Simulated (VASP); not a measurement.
# Pd (Fm-3m) in VASP: a series of runs

Pd is run at these levels: PBEsol; tasks: single point, relaxation of cell and atoms.

All numbers are computed with VASP 6.6.1; they aren't measurements. Logs are shortened: lines on timing, memory, paths and dates and some standing lists are left out, and cuts for length are marked.

**1. The cell of the first run**

Symmetry: Fm-3m, No. 225, cubic system. Conventional cell: a = 3.875 Å, b = 3.875 Å, c = 3.875 Å, α = 90.00°, β = 90.00°, γ = 90.00°. Within 3.6 Å of Pd (site symmetry m-3m) lie 12 Pd at 2.74 Å.

**2. Single point, PBEsol**

INCAR

```
PREC     = Accurate       # precision mode
ENCUT    = 500            # plane-wave cutoff, eV
EDIFF    = 1E-6           # SCF threshold, eV
ISMEAR   = 0              # smearing method
SIGMA    = 0.1            # smearing width, eV
LREAL    = F              # projectors in reciprocal space
LASPH    = T              # aspherical terms in the spheres
NELM     = 120            # most SCF steps
ALGO     = Normal         # electronic algorithm
ISIF     = 2              # what is computed and relaxed
LWAVE    = F              # write WAVECAR
LCHARG   = T              # write CHGCAR
GGA      = PS             # functional
LELF     = T              # ELF
LVHAR    = T            
NBANDS   = 11             # bands
GGA_COMPAT= F
```

KPOINTS

```
regular mesh
0
Gamma
  18 18 18
```

POSCAR

```
Pd
1.0
    0.0000000000      1.9374870318      1.9374870318
    1.9374870318      0.0000000000      1.9374870318
    1.9374870318      1.9374870318      0.0000000000
Pd
1
Direct
    0.0000000000      0.0000000000      0.0000000000
```

Potentials or basis: VASP PAW PBE potentials, release 64 (Pd).

Run with:

```sh
$ cat potpaw_PBE.64/Pd/POTCAR > POTCAR
$ mpirun -np 1 vasp_std > vasp.out
```

OUTCAR:

```text
PREC = Accurate
   ENCUT = 500
   EDIFF = 1E-6
   ISMEAR = 0
   LREAL = F
   LASPH = T
   NELM = 120
   ISIF = 2
   GGA = PS

 ion  position               nearest neighbor table
   1  0.000  0.000  0.000-

  LATTYP: Found a face centered cubic cell.
 ALAT       =     3.8749740636

  Lattice vectors:

 A1 = (   0.0000000000,   1.9374870318,   1.9374870318)
 A2 = (   1.9374870318,   0.0000000000,   1.9374870318)
 A3 = (   1.9374870318,   1.9374870318,   0.0000000000)

Analysis of symmetry for initial positions (statically):
=====================================================================
 Subroutine PRICEL returns:
 Original cell was already a primitive cell.

 Routine SETGRP: Setting up the symmetry group for a
 face centered cubic supercell.

 Subroutine GETGRP returns: Found 48 space group operations
 (whereof 48 operations were pure point group operations)
 out of a pool of 48 trial point group operations.

The static configuration has the point symmetry O_h .

Analysis of symmetry for dynamics (positions and initial velocities):
=====================================================================
 Subroutine PRICEL returns:
 Original cell was already a primitive cell.

 Routine SETGRP: Setting up the symmetry group for a
 face centered cubic supercell.

 Subroutine GETGRP returns: Found 48 space group operations
 (whereof 48 operations were pure point group operations)
 out of a pool of 48 trial point group operations.

The dynamic configuration has the point symmetry O_h .

 Subroutine INISYM returns: Found 48 space group operations
 (whereof 48 operations are pure point group operations),
 and found     1 'primitive' translations

----------------------------------------------------------------------------------------

                                     Primitive cell

  volume of cell :      14.5461

  direct lattice vectors                    reciprocal lattice vectors
     0.000000000  1.937487032  1.937487032    -0.258066243  0.258066243  0.258066243
     1.937487032  0.000000000  1.937487032     0.258066243 -0.258066243  0.258066243
     1.937487032  1.937487032  0.000000000     0.258066243  0.258066243 -0.258066243

  length of vectors
     2.740020437  2.740020437  2.740020437     0.446983845  0.446983845  0.446983845

  position of ions in fractional coordinates (direct lattice)
     0.000000000  0.000000000  0.000000000

  ion indices of the primitive-cell ions
   primitive index   ion index
[... 73 lines left out ...]
   EDIFF  = 0.1E-05   stopping-criterion for ELM
   LREAL  =      F    real-space projection
   EDIFFG = 0.1E-04   stopping-criterion for IOM
   NSW    =      0    number of steps for IOM
   IBRION =     -1    ionic relax: 0-MD 1-quasi-New 2-CG
   NFREE  =      0    steps in history (QN), initial steepest desc. (CG)
   ISIF   =      2    stress and relaxation
   ISYM   =      2    0-nonsym 1-usesym 2-fastsym
   POTIM  = 0.5000    time-step for ionic-motion
   TEBEG  =    0.0;   TEEND  =   0.0 temperature during run
   PSTRESS=    0.0 pullay stress
   NELECT =      10.0000    total number of electrons
   NUPDOWN=      -1.0000    fix difference up-down
   EMIN   =  10.00;   EMAX   =-10.00  energy-range for DOS
   EFERMI =   0.00;   METHOD = LEGACY
   ISMEAR =     0;   SIGMA  =   0.10  broadening in eV -4-tet -1-fermi 0-gaus
   EFERMI_NEDOS =   21; number of points for ismear=-14 and -15
   IALGO  =     38    algorithm
   IMIX   =      4    mixing-type and parameters
     AMIX     =   0.40;   BMIX     =  1.00
     AMIX_MAG =   1.60;   BMIX_MAG =  1.00
  volume/ion in A,a.u.               =      14.55        98.16
  Fermi-wavevector in a.u.,A,eV,Ry     =   1.444861  2.730391 28.403834  2.087623
  Thomas-Fermi vector in A             =   2.563108
   LORBIT       =      0    0 simple, 1 ext, 2 COOP (PROOUT), +10 PAW based schemes
   GGA     = PS    functional components
   LHFCALC =     F    Hartree Fock is set to
   AEXX    =    0.0000 exact exchange contribution
   IVDW    =     0    specifies the selected vdW correction
   LEPSILON=     F    determine dielectric tensor
   LRPA    =     F    only Hartree local field effects (RPA)
 non-spin polarized calculation
 Gauss-broadening in eV      SIGMA  =   0.10
  energy-cutoff  :      500.00
  volume of cell :       14.55
 maximum number of plane-waves:       380
   NGX =  9   NGY =  9   NGZ =  9

 number of electron      10.0000002 magnetization

 Free energy of the ion-electron system (eV)
  ---------------------------------------------------
  ext. energy  EPLUGINS =         0.00000000
  ---------------------------------------------------
  free energy    TOTEN  =        -5.96943368 eV

  energy without entropy =       -5.95793175  energy(sigma->0) =       -5.96368272

 E-fermi :   9.8607     XC(G=0): -13.4670

 val. band max:        9.8594731556   @ k =  -0.4444   0.3889   0.1111
 cond. band min:       9.8613163780   @ k =   0.5000   0.1111   0.0000
 fundamental gap:      0.0018432224
 Fermi energy:         9.8607042636

 k-point     1 :       0.0000    0.0000    0.0000
  band No.  band energies     occupation
      1       2.5085      2.00000
      2       6.9388      2.00000
      3       6.9388      2.00000
      4       6.9388      2.00000
      5       8.6095      2.00000
      6       8.6095      2.00000
      7      26.9900      0.00000
      8      31.8405      0.00000
      9      31.8405      0.00000
     10      31.8405      0.00000
     11      35.9064      0.00000
[... 309 lines left out ...]
 k-point    24 :      -0.2222    0.0556    0.0000
  band No.  band energies     occupation
      1       4.2477      2.00000
      2       6.6965      2.00000
      3       7.2727      2.00000
      4       7.3095      2.00000
      5       8.4804      2.00000
      6       9.0204      2.00000
      7      24.8355      0.00000
      8      28.0893      0.00000
      9      32.1535      0.00000
     10      34.4932      0.00000
     11      34.9238      0.00000

 [... further k-points ...]
[... 5 lines left out ...]
  --------------------------------------------------------------------------------------
  -------------------------------------------------------------------------------------
  Total       -0.0253598     -0.0253598     -0.0253598     -0.0000000     -0.0000000     -0.0000000
  in kB       -2.7932516     -2.7932516     -2.7932516     -0.0000000     -0.0000000     -0.0000000
  external PRESSURE =      -2.7932516 kB  Pullay stress =       0.0000000 kB

 VOLUME and BASIS-vectors are now :
 -----------------------------------------------------------------------------
  energy-cutoff  :      500.00
  volume of cell :       14.55
      direct lattice vectors                 reciprocal lattice vectors
     0.000000000  1.937487032  1.937487032    -0.258066243  0.258066243  0.258066243
     1.937487032  0.000000000  1.937487032     0.258066243 -0.258066243  0.258066243
     1.937487032  1.937487032  0.000000000     0.258066243  0.258066243 -0.258066243

 POSITION                                       TOTAL-FORCE (eV/Angst)
 -----------------------------------------------------------------------------------
      0.00000      0.00000      0.00000         0.000000      0.000000     -0.000000
 -----------------------------------------------------------------------------------
    total drift:                                0.000000      0.000000     -0.000000

  FREE ENERGIE OF THE ION-ELECTRON SYSTEM (eV)
  ---------------------------------------------------
  free  energy   TOTEN  =        -5.9694336776 eV

  energy  without entropy=       -5.9579317539  energy(sigma->0) =       -5.96368272
```

It took 26 s on 1 thread of Intel Xeon 8481C, shared host; peak memory 0.14 GiB.

Results:

```
Free energy            : -5.9694 eV
Pressure               : -0.3 GPa
Band gap on the k mesh : zero (bands 5 and 6 overlap by 1.62 eV)
```

Caveat: the PAW data sets were made with another functional, which shifts forces and pressure a little.

[end of part 1 of 2]

The gap in the log of VASP goes by the Fermi energy; the results here count the filled bands.